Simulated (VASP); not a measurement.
Runs of VASP 6.6.1 on W. The structure is that of space group Fm-3m (No. 225), or close to it. The cells are those of the table. This isn't the form of W at room conditions, which is bcc.

```csv
task,level,spin,U,cell,k mesh,cutoff (eV),smearing,grid for exact exchange (PRECFOCK),share of exact exchange,second try,gap on the mesh (eV),pressure (GPa)
single point,PBE0,off,-,"a = 2.843 Å, angles 60.0°, 1 atom",6 × 6 × 6,520,fermi-dirac 0.05 eV,Normal,0.25,-,none,-0.6
single point,PBEsol-based global hybrid with 25 % exact exchange,off,-,"a = 2.871 Å, angles 60.0°, 1 atom",6 × 6 × 6,520,fermi-dirac 0.05 eV,Normal,0.25,-,none,-15.2
relaxation of cell and atoms,B3LYP,off,-,"relaxed from a = 2.871 Å, angles 60.0°, 1 atom",6 × 6 × 6,600,fermi-dirac 0.05 eV,Normal,0.2,-,none,0.0
single point,PBE0,off,-,"a = 2.871 Å, angles 60.0°, 1 atom",6 × 6 × 6,520,fermi-dirac 0.05 eV,Normal,0.25,-,none,-9.7
single point,PBEsol+U,"non-collinear, zero start, SOC",W d U = 5.0 eV,"a = 2.792 Å, angles 60.0°, 1 atom",8 × 8 × 8,500,methfessel-paxton 0.05 eV,-,-,-,-,31.4
single point,HF,off,-,"a = 2.871 Å, angles 60.0°, 1 atom",6 × 6 × 6,450,fermi-dirac 0.05 eV,Normal,1,timeout,none,-3.8
single point,RPBE+D3(BJ)+U,off,W d U = 5.0 eV,"a = 2.871 Å, angles 60.0°, 1 atom",11 × 11 × 11,500,fermi-dirac 0.1 eV,-,-,-,none,(a)
single point,r2SCAN+D3(BJ)+U,off,W d U = 4.5 eV,"a = 3.093 Å, angles 60.0°, 1 atom",11 × 11 × 11,550,gaussian 0.1 eV,-,-,-,none,(b)
```

Alike in all rows: potentials or basis VASP PAW PBE potentials, release 64 (W_sv).

Problem. Estimate the missing entries.

Solution. (a) -31.7; (b) -41.4.

Caveats: some runs use coarse meshes; the PAW data sets were made with another functional, which shifts forces and pressure a little; spin-orbit coupling is left out, which moves the levels of the heavy elements (at least some runs); the U is typed as a test and isn't derived for this compound (at least some runs); the cell stands under tension (at least some runs); U without spin polarisation on a metal has little footing (at least some runs); the cell stands under pressure (at least some runs); the dispersion term is far too large for a dense solid, which distorts pressure and volume (at least some runs).

A k mesh can miss the band edges, and rows without SOC leave out spin-orbit coupling on W.

A gap of «none» marks levels without a gap at the run's occupations.

Run times: 8 timed runs behind this needed 9.3 s to 40 min of wall time each (median 10 min), on 1 to 8 MPI ranks of various Intel Xeon processors. For example: RPBE+D3(BJ)+U single point, 9.3 s on one MPI rank; PBEsol+U single point with spin-orbit coupling, 22 s on one MPI rank; r2SCAN+D3(BJ)+U single point, 31 s on one MPI rank; HF single point, 6.5 min on 8 MPI ranks; PBE0 single point (2 runs), 14 to 27 min each on one MPI rank; B3LYP cell relaxation, 40 min on one MPI rank. Launch command of the longest: `mpirun -np 1 vasp_std > vasp.out`. Each time covers all that its run computed. The hosts were shared, so the times are rough.
